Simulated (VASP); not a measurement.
# CoO (Pm-3m) in VASP: a series of runs, part 2 of 2

VASP 6.6.1.

### Step 4. Relaxation of cell and atoms, PBE+U

This run uses another cell than the first one, of 9.42 Å³/atom.

Input file INCAR:

```
SYSTEM = CoO
PREC = Accurate ; ENCUT = 600
EDIFF = 1E-7 ; ISMEAR = 0
SIGMA = 0.02 ; LREAL = .False.
LASPH = .True. ; NELM = 150
ALGO = Normal ; ISIF = 3
LWAVE = .False. ; LCHARG = .False.
LMAXMIX = 4 ; LDAU = .True.
LDAUTYPE = 2 ; LDAUL = 2 -1
LDAUU = 3.32 0 ; LDAUJ = 0 0
LDAUPRINT = 1 ; GGA = PE
IBRION = 2 ; NSW = 80
EDIFFG = -0.01
```

Input file KPOINTS:

```
regular mesh
0
Gamma
  10 10 10
  0 0 0
```

Input file POSCAR:

```
CoO
1.0
    2.6612513074      0.0000000000      0.0000000000
    0.0000000000      2.6612513074      0.0000000000
    0.0000000000      0.0000000000      2.6612513074
Co O
1 1
Direct
    0.0000000000      0.0000000000      0.0000000000
    0.5000000000      0.5000000000      0.5000000000
```

Potentials or basis: VASP PAW PBE potentials, release 64 (Co, O).

Started as:

```console
$ cat potpaw_PBE.64/Co/POTCAR potpaw_PBE.64/O/POTCAR > POTCAR
$ mpirun -np 1 vasp_std > vasp.out
```

OUTCAR:

```text
SYSTEM = CoO
   PREC = Accurate
   ENCUT = 600
   EDIFF = 1E-7
   ISMEAR = 0
   LREAL = .False.
   LASPH = .True.
   NELM = 150
   ISIF = 3
   GGA = PE
   IBRION = 2
   NSW = 80
   EDIFFG = -0.01

 ion  position               nearest neighbor table
   1  0.000  0.000  0.000-   2 2.30   2 2.30   2 2.30   2 2.30   2 2.30   2 2.30   2 2.30   2 2.30

   2  0.500  0.500  0.500-   1 2.30   1 2.30   1 2.30   1 2.30   1 2.30   1 2.30   1 2.30   1 2.30

  LATTYP: Found a simple cubic cell.
 ALAT       =     2.6612513074

  Lattice vectors:

 A1 = (   2.6612513074,   0.0000000000,   0.0000000000)
 A2 = (   0.0000000000,   2.6612513074,   0.0000000000)
 A3 = (   0.0000000000,   0.0000000000,   2.6612513074)
[... 626 lines left out ...]
  o =  0.9298  v =  0.0000  0.0000  0.0000  0.0000  0.0000  0.0000  0.0000 -0.2110  0.0000  0.9775      0.0000  0.0000  0.0000  0.0000  0.0000  0.0000  0.0000  0.0000  0.0000  0.0000
  o =  0.9298  v =  0.0000  0.0000 -0.2110  0.0000  0.9775  0.0000  0.0000  0.0000  0.0000  0.0000      0.0000  0.0000  0.0000  0.0000  0.0000  0.0000  0.0000  0.0000  0.0000  0.0000

--------------------------------------- Ionic step        3  -------------------------------------------

 number of electron      14.9999994 magnetization

 Free energy of the ion-electron system (eV)
  ---------------------------------------------------
  ext. energy  EPLUGINS =         0.00000000
  ---------------------------------------------------
  free energy    TOTEN  =        -8.86715625 eV

  energy without entropy =       -8.86669721  energy(sigma->0) =       -8.86692673

 E-fermi :   9.4989     XC(G=0): -13.5018

 val. band max:        9.4790533616   @ k =   0.5000   0.3000   0.2000
 cond. band min:       9.5053075712   @ k =   0.1000   0.0000   0.0000
 fundamental gap:      0.0262542096
 Fermi energy:         9.4989027417

 k-point     1 :       0.0000    0.0000    0.0000
  band No.  band energies     occupation
      1     -11.5686      2.00000
      2       5.6760      2.00000
      3       5.6760      2.00000
      4       6.4137      2.00000
      5       6.4137      2.00000
      6       6.4137      2.00000
      7       9.3661      2.00000
      8       9.3661      2.00000
      9       9.3662      2.00000
     10      11.5176      0.00000
     11      25.5225      0.00000
[... 351 lines left out ...]
  FREE ENERGIE OF THE ION-ELECTRON SYSTEM (eV)
  ---------------------------------------------------
  free  energy   TOTEN  =        -8.8671562538 eV

  energy  without entropy=       -8.8666972144  energy(sigma->0) =       -8.86692673

 reached required accuracy - stopping structural energy minimisation
```

OSZICAR:

```text
N       E                     dE             d eps       ncg     rms          rms(c)
DAV:   1     0.944074256669E+02    0.94407E+02   -0.78898E+03  1240   0.176E+03
[... 37 lines left out ...]
DAV:   3    -0.892331352469E+01    0.24709E-01   -0.50769E-01  1494   0.151E+01    0.207E+00
DAV:   4    -0.887150193685E+01    0.51812E-01   -0.12968E-01  1501   0.788E+00    0.593E-01
DAV:   5    -0.886736340913E+01    0.41385E-02   -0.11610E-02  1586   0.144E+00    0.143E-01
DAV:   6    -0.886713288749E+01    0.23052E-03   -0.70620E-04  1375   0.349E-01    0.458E-02
DAV:   7    -0.886715666165E+01   -0.23774E-04   -0.41060E-05  1250   0.110E-01    0.847E-03
DAV:   8    -0.886715628912E+01    0.37253E-06   -0.11500E-06  1759   0.144E-02    0.164E-03
DAV:   9    -0.886715625376E+01    0.35358E-07   -0.12137E-07   664   0.529E-03
   3 F= -.88671563E+01 E0= -.88669267E+01  d E =-.191599E+00
```

Wall time 54 s (1 thread of Intel Xeon 8259CL, shared host); peak memory 0.16 GiB.

Results:

```
Free energy                           : -8.8672 eV
Relaxed volume                        : 8.22 Å³/atom
Relaxed cell                          : a = 2.543 Å, b = 2.543 Å, c = 2.543 Å, α = 90.00°, β = 90.00°, γ = 90.00°
Space group after relaxing (to 0.1 Å) : Pm-3m (No. 221)
Energy gained by relaxing             : 95.8 meV/atom
Ionic steps                           : 3
Pressure after relaxing               : -0.1 GPa
Band gap on the k mesh                : zero (an odd number of electrons rules out a gap without spin polarisation)
```

Step by step:
```tsv
step	energy change (eV)	largest force (eV/Å)	pressure (GPa)	volume (Å³)
1	0.0000	0.0000	-22.35	18.85
2	-0.1489	0.0000	15.28	15.48
3	-0.1916	0.0000	-0.07	16.44
```

Final structure:
```
CELL_PARAMETERS angstrom
2.54255 0.00000 0.00000
0.00000 2.54255 0.00000
0.00000 0.00000 2.54255
ATOMIC_POSITIONS crystal
Co 0.00000 0.00000 0.00000
O 0.50000 0.50000 0.50000
```

Levels at points of the mesh, in eV from the Fermi level:
```tsv
k point	band 5	band 6	band 7	band 8	band 9	band 10
(0.00, 0.00, 0.00)	-3.09	-3.09	-0.13	-0.13	-0.13	2.02
(0.50, 0.00, 0.00)	-3.37	-0.56	-0.03	1.14	1.14	7.41
(0.50, 0.50, 0.00)	-2.15	-1.05	-0.91	-0.91	-0.36	7.21
(0.50, 0.50, 0.50)	-0.31	-0.31	1.49	1.49	1.49	7.83
```

Eigenvalues of the final occupation matrices:
| site | spin | trace | eigenvalues |
| --- | --- | --- | --- |
| site 1 d | 1 | 3.75 | 0.63 0.63 0.63 0.93 0.93 |
| site 1 d | 2 | 3.75 | 0.63 0.63 0.63 0.93 0.93 |

Caveat: an odd number of electrons without spin polarisation forces a metal; a magnetic or distorted state may lie lower; the run has no spin polarisation; U without spin polarisation on a metal has little footing. Spin polarisation is off, so any magnetic state and its effect on volume and gap are missing.

### Step 5. The runs side by side

```csv
task,cell,cutoff (eV),gap on the mesh (eV),pressure (GPa)
single point,"a = 2.564 Å, 2 atoms",520,none,-5.1
single point,"a = 2.661 Å, 2 atoms",520,none,-22.2
relaxation of cell and atoms,"relaxed from a = 2.661 Å, 2 atoms",600,none,-0.1
```

Alike in all rows: level PBE+U; potentials or basis VASP PAW PBE potentials, release 64 (Co, O); no spin polarisation; Co d U = 3.32 eV; k mesh 10 × 10 × 10; smearing gaussian 0.02 eV.

Caveats: an odd number of electrons without spin polarisation forces a metal; a magnetic or distorted state may lie lower; the run has no spin polarisation; U without spin polarisation on a metal has little footing; the cell stands under tension (at least some runs).

Absolute energies hang on the potentials; compare differences alone.
